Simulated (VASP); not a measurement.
Wanted: the native input for a VASP 6.6.1 run.

```
Task                   : single point
Functional             : r2SCAN
Potentials or basis    : VASP PAW PBE potentials, release 64 (Ru_pv, Br, I)
Cutoff                 : 520 eV
k mesh                 : 12 × 12 × 1
Occupations            : gaussian, width 0.01 eV
Spin                   : no spin polarisation
Dipole correction      : yes
Further INCAR settings : ALGO = Normal; EDIFF = 1e-07; NBANDS = 21
```

RuIBr, a slab with vacuum:

```
Ru Br I
1.0
     3.73899    0.00000    0.00000
    -1.86949    3.23806    0.00000
     0.00000    0.00000   30.96499
Ru Br I
1 1 1
Cartesian
  0.0000 2.1587 8.8155
  1.8695 1.0794 10.7099
  1.8695 1.0794 7.4746
```

One way to write it, as run:

POSCAR

```
RuIBr
1.0
    3.7389872637      0.0000000000      0.0000000000
   -1.8694936318      3.2380579548      0.0000000000
    0.0000000000      0.0000000000     30.9649853632
Ru Br I
1 1 1
Direct
    0.3333333333      0.6666666667      0.2846937217
    0.6666666667      0.3333333333      0.3458698887
    0.6666666667      0.3333333333      0.2413890059
```

INCAR.step1

```
ALGO = Normal
DIPOL = 0.5 0.5 0.291
EDIFF = 1E-4
ENCUT = 520
GGA = PE
IDIPOL = 3
ISMEAR = 0
LASPH = True
LCHARG = False
LDIPOL = True
LREAL = False
LWAVE = True
NBANDS = 21
NELM = 60
PREC = Accurate
SIGMA = 0.01
```

INCAR.step2

```
ALGO = Normal
DIPOL = 0.5 0.5 0.291
EDIFF = 1E-7
ENCUT = 520
IDIPOL = 3
ISIF = 2
ISMEAR = 0
ISTART = 1
LASPH = True
LCHARG = False
LDIPOL = True
LMIXTAU = True
LREAL = False
LWAVE = False
METAGGA = R2SCAN
NBANDS = 21
NELM = 60
PREC = Accurate
SIGMA = 0.01
```

KPOINTS

```
k-points
0
Gamma
  12 12 1
```

Potentials or basis: VASP PAW PBE potentials, release 64 (Ru_pv, Br, I).

Launch:

```bash
$ cat potpaw_PBE.64/Ru_pv/POTCAR potpaw_PBE.64/Br/POTCAR potpaw_PBE.64/I/POTCAR > POTCAR
$ cp INCAR.step1 INCAR
$ mpirun -np 1 vasp_std > vasp.out
$ cp INCAR.step2 INCAR
$ mpirun -np 1 vasp_std > vasp.out
```

It gave:

The largest force is 0.028 eV/Å. The band gap on the k mesh is 0.81 eV (least direct gap 0.85 eV).

Caveat: the PAW data sets were made with another functional, which shifts forces and pressure a little; spin-orbit coupling is left out, which moves the levels of the heavy elements.

Wall time 18 min on 1 thread of Intel(R) Xeon(R) Platinum 8259CL CPU @ 2.50GHz (Skylake/Cascade Lake) (shared host), peak memory 0.59 GiB.
